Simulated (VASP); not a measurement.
# Cs (Fd-3m) in VASP: further runs

Runs on Cs. Level: PBEsol. Tasks: single point, relaxation of cell and atoms.

Program: VASP 6.6.1. These are calculated values, not measurements. Logs are shortened: lines on timing, memory, paths and dates and some standing lists are left out, and cuts for length are marked.

## 1. The cell of the first run

The structure is cubic, space group Fd-3m (No. 227). The conventional cell has a = 6.753 Å, b = 6.753 Å, c = 6.753 Å, α = 90.00°, β = 90.00°, γ = 90.00°. Within 3.9 Å of Cs (site symmetry -43m) lie 4 Cs at 2.92 Å.

This isn't the form of Cs at room conditions, which is bcc.

## 2. Single point, PBEsol

Contents of INCAR:

```
SYSTEM = Cs
ALGO     = Normal         ! electronic algorithm
EDIFF    = 1E-6           ! SCF threshold, eV
ENCUT    = 520            ! plane-wave cutoff, eV
GGA      = PS             ! functional
ISIF     = 2              ! what is computed and relaxed
ISMEAR   = -1             ! smearing method
LASPH    = .True.         ! aspherical terms in the spheres
LCHARG   = .False.        ! write CHGCAR
LREAL    = .False.        ! projectors in reciprocal space
LWAVE    = .False.        ! write WAVECAR
NBANDS   = 16             ! bands
NELM     = 80             ! most SCF steps
PREC     = Accurate       ! precision mode
SIGMA    = 0.05           ! smearing width, eV
```

Contents of KPOINTS:

```
k-points
0
Gamma
  4 4 4
  0 0 0
```

Contents of POSCAR:

```
Cs
1.0
    0.0000000000      3.3763978068      3.3763978068
    3.3763978068      0.0000000000      3.3763978068
    3.3763978068      3.3763978068      0.0000000000
Cs
2
Direct
    0.0000000000      0.0000000000      0.0000000000
    0.2500000000      0.2500000000      0.2500000000
```

Potentials or basis: VASP PAW PBE potentials, release 64 (Cs_sv).

On the command line:

```
> cat potpaw_PBE.64/Cs_sv/POTCAR > POTCAR
> mpirun -np 1 vasp_std > vasp.out
```

OUTCAR:

```text
SYSTEM = Cs
   EDIFF = 1E-6
   ENCUT = 520
   GGA = PS
   ISIF = 2
   ISMEAR = -1
   LASPH = .True.
   LREAL = .False.
   NELM = 80
   PREC = Accurate

 ion  position               nearest neighbor table
   1  0.000  0.000  0.000-   2 2.92   2 2.92   2 2.92   2 2.92
   2  0.250  0.250  0.250-   1 2.92   1 2.92   1 2.92   1 2.92

  LATTYP: Found a face centered cubic cell.
 ALAT       =     6.7527956136

  Lattice vectors:

 A1 = (   0.0000000000,   3.3763978068,   3.3763978068)
 A2 = (   3.3763978068,   0.0000000000,   3.3763978068)
 A3 = (   3.3763978068,   3.3763978068,   0.0000000000)

Analysis of symmetry for initial positions (statically):
=====================================================================
 Subroutine PRICEL returns:
 Original cell was already a primitive cell.

 Routine SETGRP: Setting up the symmetry group for a
 face centered cubic supercell.

 Subroutine GETGRP returns: Found 48 space group operations
 (whereof 24 operations were pure point group operations)
 out of a pool of 48 trial point group operations.

The static configuration has the point symmetry T_d .
 The point group associated with its full space group is O_h .

Analysis of symmetry for dynamics (positions and initial velocities):
=====================================================================
 Subroutine PRICEL returns:
 Original cell was already a primitive cell.

 Routine SETGRP: Setting up the symmetry group for a
 face centered cubic supercell.

 Subroutine GETGRP returns: Found 48 space group operations
 (whereof 24 operations were pure point group operations)
 out of a pool of 48 trial point group operations.

The dynamic configuration has the point symmetry T_d .
 The point group associated with its full space group is O_h .

 Subroutine INISYM returns: Found 48 space group operations
 (whereof 24 operations are pure point group operations),
 and found     1 'primitive' translations

----------------------------------------------------------------------------------------

                                     Primitive cell

  volume of cell :      76.9823

  direct lattice vectors                    reciprocal lattice vectors
     0.000000000  3.376397807  3.376397807    -0.148086816  0.148086816  0.148086816
     3.376397807  0.000000000  3.376397807     0.148086816 -0.148086816  0.148086816
     3.376397807  3.376397807  0.000000000     0.148086816  0.148086816 -0.148086816

[... 63 lines left out ...]
   LASPH  =      T    aspherical Exc in radial PAW
   ENCUT  =  520.0 eV  38.22 Ry    6.18 a.u.   8.88  8.88  8.88*2*pi/ulx,y,z
   NELM   =     80;   NELMIN=  2; NELMDL= -5     # of ELM steps
   EDIFF  = 0.1E-05   stopping-criterion for ELM
   LREAL  =      F    real-space projection
   EDIFFG = 0.1E-04   stopping-criterion for IOM
   NSW    =      0    number of steps for IOM
   IBRION =     -1    ionic relax: 0-MD 1-quasi-New 2-CG
   NFREE  =      0    steps in history (QN), initial steepest desc. (CG)
   ISIF   =      2    stress and relaxation
   ISYM   =      2    0-nonsym 1-usesym 2-fastsym
   POTIM  = 0.5000    time-step for ionic-motion
   TEBEG  =    0.0;   TEEND  =   0.0 temperature during run
   PSTRESS=    0.0 pullay stress
   NELECT =      18.0000    total number of electrons
   NUPDOWN=      -1.0000    fix difference up-down
   EMIN   =  10.00;   EMAX   =-10.00  energy-range for DOS
   EFERMI =   0.00;   METHOD = LEGACY
   ISMEAR =    -1;   SIGMA  =   0.05  broadening in eV -4-tet -1-fermi 0-gaus
   EFERMI_NEDOS =   21; number of points for ismear=-14 and -15
   IALGO  =     38    algorithm
   IMIX   =      4    mixing-type and parameters
     AMIX     =   0.40;   BMIX     =  1.00
     AMIX_MAG =   1.60;   BMIX_MAG =  1.00
  volume/ion in A,a.u.               =      38.49       259.75
  Fermi-wavevector in a.u.,A,eV,Ry     =   1.008561  1.905903 13.839775  1.017195
  Thomas-Fermi vector in A             =   2.141435
   LORBIT       =      0    0 simple, 1 ext, 2 COOP (PROOUT), +10 PAW based schemes
   GGA     = PS    functional components
   LHFCALC =     F    Hartree Fock is set to
   AEXX    =    0.0000 exact exchange contribution
   IVDW    =     0    specifies the selected vdW correction
   LEPSILON=     F    determine dielectric tensor
   LRPA    =     F    only Hartree local field effects (RPA)
 non-spin polarized calculation
  energy-cutoff  :      520.00
  volume of cell :       76.98
 maximum number of plane-waves:      2120
   NGX = 17   NGY = 17   NGZ = 17

 number of electron      18.0000001 magnetization

 Free energy of the ion-electron system (eV)
  ---------------------------------------------------
  ext. energy  EPLUGINS =         0.00000000
  ---------------------------------------------------
  free energy    TOTEN  =         1.98074287 eV

  energy without entropy =        1.99808271  energy(sigma->0) =        1.98941279

 E-fermi :   4.0329     XC(G=0):  -9.1222

 val. band max:        4.0050974060   @ k =  -0.2500   0.2500   0.0000
 cond. band min:       4.3124310401   @ k =   0.2500   0.2500   0.0000
 fundamental gap:      0.3073336341
 Fermi energy:         4.0328869145

 k-point     1 :       0.0000    0.0000    0.0000
  band No.  band energies     occupation
      1     -20.9257      2.00000
      2     -18.0091      2.00000
      3      -7.8884      2.00000
      4      -7.8884      2.00000
      5      -7.8884      2.00000
      6      -5.2858      2.00000
[... 129 lines left out ...]
      3      -8.8302      2.00000
      4      -8.8302      2.00000
      5      -6.1899      2.00000
      6      -6.1899      2.00000
[... 8 lines left out ...]
     15       9.5506      0.00000
     16       9.5506      0.00000

------------------------ aborting loop because EDIFF is reached ----------------------------------------

  FORCE on cell =-STRESS in cart. coord.  units (eV):
  Direction    XX          YY          ZZ          XY          YZ          ZX
  --------------------------------------------------------------------------------------
  -------------------------------------------------------------------------------------
  Total        9.9104824      9.9104824      9.9104824     -0.0000000      0.0000000     -0.0000000
  in kB      206.2597807    206.2597807    206.2597807     -0.0000000      0.0000000     -0.0000000
  external PRESSURE =     206.2597807 kB  Pullay stress =       0.0000000 kB

 VOLUME and BASIS-vectors are now :
 -----------------------------------------------------------------------------
  energy-cutoff  :      520.00
  volume of cell :       76.98
      direct lattice vectors                 reciprocal lattice vectors
     0.000000000  3.376397807  3.376397807    -0.148086816  0.148086816  0.148086816
     3.376397807  0.000000000  3.376397807     0.148086816 -0.148086816  0.148086816
     3.376397807  3.376397807  0.000000000     0.148086816  0.148086816 -0.148086816

 POSITION                                       TOTAL-FORCE (eV/Angst)
 -----------------------------------------------------------------------------------
      0.00000      0.00000      0.00000        -0.000000     -0.000000     -0.000000
      1.68820      1.68820      1.68820         0.000000      0.000000      0.000000
 -----------------------------------------------------------------------------------
    total drift:                                0.000000      0.000000      0.000000

  FREE ENERGIE OF THE ION-ELECTRON SYSTEM (eV)
  ---------------------------------------------------
  free  energy   TOTEN  =         1.9807428696 eV

  energy  without entropy=        1.9980827099  energy(sigma->0) =        1.98941279
```

OSZICAR:

```text
N       E                     dE             d eps       ncg     rms          rms(c)
DAV:   1     0.115271680100E+03    0.11527E+03   -0.76345E+03   256   0.958E+02
DAV:   2     0.107744659720E+02   -0.10450E+03   -0.97994E+02   376   0.178E+02
DAV:   3     0.199970223410E+01   -0.87748E+01   -0.87231E+01   336   0.532E+01
DAV:   4     0.192915917490E+01   -0.70543E-01   -0.70536E-01   312   0.550E+00
DAV:   5     0.192860649803E+01   -0.55268E-03   -0.55243E-03   352   0.474E-01    0.948E-01
DAV:   6     0.196393827030E+01    0.35332E-01   -0.17898E-02   280   0.730E-01    0.510E-01
DAV:   7     0.198049298116E+01    0.16555E-01   -0.21853E-02   320   0.824E-01    0.104E-01
DAV:   8     0.198073861909E+01    0.24564E-03   -0.49272E-04   320   0.136E-01    0.241E-02
DAV:   9     0.198073771286E+01   -0.90623E-06   -0.11701E-05   344   0.211E-02    0.753E-03
DAV:  10     0.198074276272E+01    0.50499E-05   -0.11482E-06   232   0.735E-03    0.855E-04
DAV:  11     0.198074286960E+01    0.10689E-06   -0.99810E-08   208   0.222E-03
   1 F= 0.19807429E+01 E0= 0.19894128E+01  d E =-.173398E-01
```

It took 4.9 s on 1 thread of Intel Xeon 6975P-C (Granite Rapids), shared host; peak memory 0.2 GiB.

Results:

- Free energy: 1.9807 eV
- Pressure: 20.6 GPa
- Band gap on the k mesh: zero (bands 9 and 10 overlap by 0.88 eV)

Levels at points of the mesh, in eV from the Fermi level:
```tsv
k point	band 5	band 6	band 7	band 8	band 9	band 10	band 11	band 12	band 13	band 14
(0.00, 0.00, 0.00)	-11.92	-9.32	-9.32	-9.32	-1.18	1.20	1.20	3.31	3.31	3.31
(0.50, 0.00, 0.00)	-12.11	-8.61	-8.61	-8.32	0.56	1.29	1.43	1.43	2.78	2.78
(0.50, 0.50, 0.00)	-10.43	-10.43	-7.71	-7.71	-0.15	-0.15	2.78	2.78	4.21	4.21
```

Caveat: the k points lie up to 0.40 Å⁻¹ apart, too coarse for converged energies and pressures of a metal; the PAW data sets were made with another functional, which shifts forces and pressure a little; spin-orbit coupling is left out, which moves the levels of the heavy elements.

## 3. Single point, PBEsol

This run uses another cell than the first one, of 45.88 Å³/atom.

Contents of INCAR:

```
SYSTEM = Cs
ALGO     = Normal         ! electronic algorithm
EDIFF    = 1E-6           ! SCF threshold, eV
ENCUT    = 520            ! plane-wave cutoff, eV
GGA      = PS             ! functional
ISIF     = 2              ! what is computed and relaxed
ISMEAR   = -1             ! smearing method
LASPH    = .TRUE.         ! aspherical terms in the spheres
LCHARG   = .FALSE.        ! write CHGCAR
LREAL    = .FALSE.        ! projectors in reciprocal space
LWAVE    = .FALSE.        ! write WAVECAR
NBANDS   = 16             ! bands
NELM     = 100            ! most SCF steps
PREC     = Accurate       ! precision mode
SIGMA    = 0.05           ! smearing width, eV
```

Contents of KPOINTS:

```
k-points
0
G
  4 4 4
  0 0 0
```

Contents of POSCAR:

```
Cs
1.0
    0.0000000000      3.5800522517      3.5800522517
    3.5800522517      0.0000000000      3.5800522517
    3.5800522517      3.5800522517      0.0000000000
Cs
2
Direct
    0.0000000000      0.0000000000      0.0000000000
    0.2500000000      0.2500000000      0.2500000000
```

Potentials or basis: VASP PAW PBE potentials, release 64 (Cs_sv).

On the command line:

```
> cat potpaw_PBE.64/Cs_sv/POTCAR > POTCAR
> mpirun -np 1 vasp_std > vasp.out
```

Run time: 7.5 s. Hardware: 1 thread of Intel Xeon 6975P-C (Granite Rapids), shared host; peak memory 0.23 GiB.

It converged, with:

```
Free energy            : 0.6376 eV
Pressure               : 10.2 GPa
Band gap on the k mesh : zero (bands 9 and 10 overlap by 0.67 eV)
```

Levels at points of the mesh, in eV from the Fermi level:
```csv
k point,band 7,band 8,band 9,band 10,band 11,band 12
"(0.00, 0.00, 0.00)",-9.58,-9.58,-1.30,1.28,1.28,3.00
"(0.50, 0.00, 0.00)",-9.09,-9.05,0.50,1.04,1.35,1.35
"(0.50, 0.50, 0.00)",-8.52,-8.52,-0.08,-0.08,2.61,2.61
```

Caveat: the k points lie up to 0.38 Å⁻¹ apart, too coarse for converged energies and pressures of a metal; the PAW data sets were made with another functional, which shifts forces and pressure a little; spin-orbit coupling is left out, which moves the levels of the heavy elements.

## 4. Single point, PBEsol

This run uses another cell than the first one, of 53.91 Å³/atom.

Contents of INCAR:

```
PREC = Accurate
ENCUT = 520
EDIFF = 1E-7
ISMEAR = -1
SIGMA = 0.05
LREAL = False
LASPH = True
NELM = 80
ALGO = Normal
ISIF = 2
LWAVE = False
LCHARG = True
GGA = PS
LELF = True
LVHAR = True
NBANDS = 16
```

Contents of KPOINTS:

```
Automatic mesh
0
Gamma
  4 4 4
```

Contents of POSCAR:

```
Cs
1.0
    0.0000000000      3.7777045564      3.7777045564
    3.7777045564      0.0000000000      3.7777045564
    3.7777045564      3.7777045564      0.0000000000
Cs
2
Direct
    0.0000000000      0.0000000000      0.0000000000
    0.2500000000      0.2500000000      0.2500000000
```

Potentials or basis: VASP PAW PBE potentials, release 64 (Cs_sv).

On the command line:

```
> cat potpaw_PBE.64/Cs_sv/POTCAR > POTCAR
> mpirun -np 1 vasp_std > vasp.out
```

OUTCAR:

```text
PREC = Accurate
   ENCUT = 520
   EDIFF = 1E-7
   ISMEAR = -1
   LREAL = False
   LASPH = True
   NELM = 80
   ISIF = 2
   GGA = PS

 ion  position               nearest neighbor table
   1  0.000  0.000  0.000-
   2  0.250  0.250  0.250-

  LATTYP: Found a face centered cubic cell.
 ALAT       =     7.5554091128

  Lattice vectors:

 A1 = (   0.0000000000,   3.7777045564,   3.7777045564)
 A2 = (   3.7777045564,   0.0000000000,   3.7777045564)
 A3 = (   3.7777045564,   3.7777045564,   0.0000000000)

Analysis of symmetry for initial positions (statically):
=====================================================================
 Subroutine PRICEL returns:
 Original cell was already a primitive cell.

 Routine SETGRP: Setting up the symmetry group for a
 face centered cubic supercell.

 Subroutine GETGRP returns: Found 48 space group operations
 (whereof 24 operations were pure point group operations)
 out of a pool of 48 trial point group operations.

The static configuration has the point symmetry T_d .
 The point group associated with its full space group is O_h .
[... 140 lines left out ...]
  free energy    TOTEN  =        -0.10270031 eV

  energy without entropy =       -0.06759200  energy(sigma->0) =       -0.08514615

 E-fermi :   2.5112     XC(G=0):  -7.8092

 val. band max:        2.4261260092   @ k =   0.5000   0.5000   0.0000
 cond. band min:       2.6076291061   @ k =   0.2500   0.2500   0.0000
 fundamental gap:      0.1815030969
 Fermi energy:         2.5112196218

 k-point     1 :       0.0000    0.0000    0.0000
  band No.  band energies     occupation
      1     -21.9139      2.00000
      2     -20.6868      2.00000
      3      -9.0392      2.00000
      4      -9.0392      2.00000
      5      -9.0392      2.00000
      6      -7.4300      2.00000
[... 129 lines left out ...]
      3      -9.5465      2.00000
      4      -9.5465      2.00000
      5      -8.1669      2.00000
      6      -8.1669      2.00000
[... 8 lines left out ...]
     15       6.5035      0.00000
     16       6.5035      0.00000

------------------------ aborting loop because EDIFF is reached ----------------------------------------

  FORCE on cell =-STRESS in cart. coord.  units (eV):
  Direction    XX          YY          ZZ          XY          YZ          ZX
  --------------------------------------------------------------------------------------
  -------------------------------------------------------------------------------------
  Total        3.4308934      3.4308934      3.4308934     -0.0000000      0.0000000      0.0000000
  in kB       50.9804703     50.9804703     50.9804703     -0.0000000      0.0000000      0.0000000
  external PRESSURE =      50.9804703 kB  Pullay stress =       0.0000000 kB

 VOLUME and BASIS-vectors are now :
 -----------------------------------------------------------------------------
  energy-cutoff  :      520.00
  volume of cell :      107.82
      direct lattice vectors                 reciprocal lattice vectors
     0.000000000  3.777704556  3.777704556    -0.132355507  0.132355507  0.132355507
     3.777704556  0.000000000  3.777704556     0.132355507 -0.132355507  0.132355507
     3.777704556  3.777704556  0.000000000     0.132355507  0.132355507 -0.132355507

 POSITION                                       TOTAL-FORCE (eV/Angst)
 -----------------------------------------------------------------------------------
      0.00000      0.00000      0.00000        -0.000000     -0.000000     -0.000000
      1.88885      1.88885      1.88885         0.000000      0.000000      0.000000
 -----------------------------------------------------------------------------------
    total drift:                               -0.000000      0.000000      0.000000

  FREE ENERGIE OF THE ION-ELECTRON SYSTEM (eV)
  ---------------------------------------------------
  free  energy   TOTEN  =        -0.1027003089 eV

  energy  without entropy=       -0.0675919962  energy(sigma->0) =       -0.08514615
```

OSZICAR:

```text
N       E                     dE             d eps       ncg     rms          rms(c)
DAV:   1     0.119711479147E+03    0.11971E+03   -0.71644E+03   256   0.934E+02
DAV:   2     0.949495701774E+01   -0.11022E+03   -0.10483E+03   424   0.163E+02
DAV:   3    -0.563857672398E-01   -0.95513E+01   -0.95230E+01   296   0.514E+01
DAV:   4    -0.152086931474E+00   -0.95701E-01   -0.95675E-01   352   0.609E+00
DAV:   5    -0.152824665768E+00   -0.73773E-03   -0.73773E-03   296   0.519E-01    0.828E-01
DAV:   6    -0.117659757150E+00    0.35165E-01   -0.31552E-02   296   0.828E-01    0.451E-01
DAV:   7    -0.102931412406E+00    0.14728E-01   -0.42837E-02   288   0.954E-01    0.132E-01
DAV:   8    -0.102713219217E+00    0.21819E-03   -0.97000E-04   352   0.187E-01    0.174E-02
DAV:   9    -0.102710218106E+00    0.30011E-05   -0.33387E-05   288   0.313E-02    0.103E-02
DAV:  10    -0.102700346220E+00    0.98719E-05   -0.30964E-06   352   0.103E-02    0.136E-03
DAV:  11    -0.102700308855E+00    0.37365E-07   -0.26483E-07   288   0.288E-03
   1 F= -.10270031E+00 E0= -.85146153E-01  d E =-.351083E-01
```

Run time: 8.3 s. Hardware: 1 thread of Intel Xeon 6975P-C (Granite Rapids), shared host; peak memory 0.23 GiB.

Results:

```yaml
Free_energy: -0.1027 eV
Pressure: 5.1 GPa
Band_gap_on_the_k_mesh: zero (bands 9 and 10 overlap by 0.49 eV)
```

Levels at points of the mesh, in eV from the Fermi level:
```tsv
k point	band 7	band 8	band 9	band 10	band 11	band 12
(0.00, 0.00, 0.00)	-9.94	-9.94	-1.48	1.24	1.24	2.62
(0.50, 0.00, 0.00)	-9.60	-9.60	0.37	0.68	1.21	1.21
(0.50, 0.50, 0.00)	-9.23	-9.23	-0.09	-0.09	2.37	2.37
```

Caveat: the k points lie up to 0.36 Å⁻¹ apart; the PAW data sets were made with another functional, which shifts forces and pressure a little; spin-orbit coupling is left out, which moves the levels of the heavy elements.

## 5. Single point, PBEsol

This run uses another cell than the first one, of 168.89 Å³/atom.

Contents of INCAR:

```
ALGO = Normal
EDIFF = 1E-6
ENCUT = 520
GGA = PS
ISIF = 2
ISMEAR = -1
LASPH = T
LCHARG = T
LELF = T
LREAL = F
LVHAR = T
LWAVE = F
NBANDS = 16
NELM = 60
PREC = Accurate
SIGMA = 0.05
```

Contents of KPOINTS:

```
k-points
0
Gamma
  4 4 4
```

Contents of POSCAR:

```
Cs
1.0
    0.0000000000      5.5275552004      5.5275552004
    5.5275552004      0.0000000000      5.5275552004
    5.5275552004      5.5275552004      0.0000000000
Cs
2
Direct
    0.0000000000      0.0000000000      0.0000000000
    0.2500000000      0.2500000000      0.2500000000
```

On the command line:

```
> cat potpaw_PBE.64/Cs_sv/POTCAR > POTCAR
> mpirun -np 1 vasp_std > vasp.out
```

Run time: 37 s. Hardware: 1 thread of Intel Xeon 6975P-C (Granite Rapids), shared host; peak memory 0.48 GiB.

Results (log left out):

| Property | Result |
| --- | --- |
| Free energy | -1.3346 eV |
| Pressure | 0.0 GPa |
| Band gap on the k mesh | zero (bands 9 and 10 overlap by 0.12 eV) |

Levels at points of the mesh, in eV from the Fermi level:
| k point | band 6 | band 7 | band 8 | band 9 | band 10 | band 11 | band 12 | band 13 |
| --- | --- | --- | --- | --- | --- | --- | --- | --- |
| (0.00, 0.00, 0.00) | -11.11 | -11.11 | -11.11 | -1.44 | 1.27 | 1.27 | 1.32 | 1.32 |
| (0.50, 0.00, 0.00) | -11.12 | -11.10 | -11.10 | -0.62 | -0.03 | 1.06 | 1.06 | 1.23 |
| (0.50, 0.50, 0.00) | -11.18 | -11.09 | -11.09 | -0.04 | -0.04 | 0.56 | 0.56 | 1.47 |

Caveat: the PAW data sets were made with another functional, which shifts forces and pressure a little; spin-orbit coupling is left out, which moves the levels of the heavy elements.

(Continued in part 2 of 2.)

The gap in the log of VASP goes by the Fermi energy; the results here count the filled bands.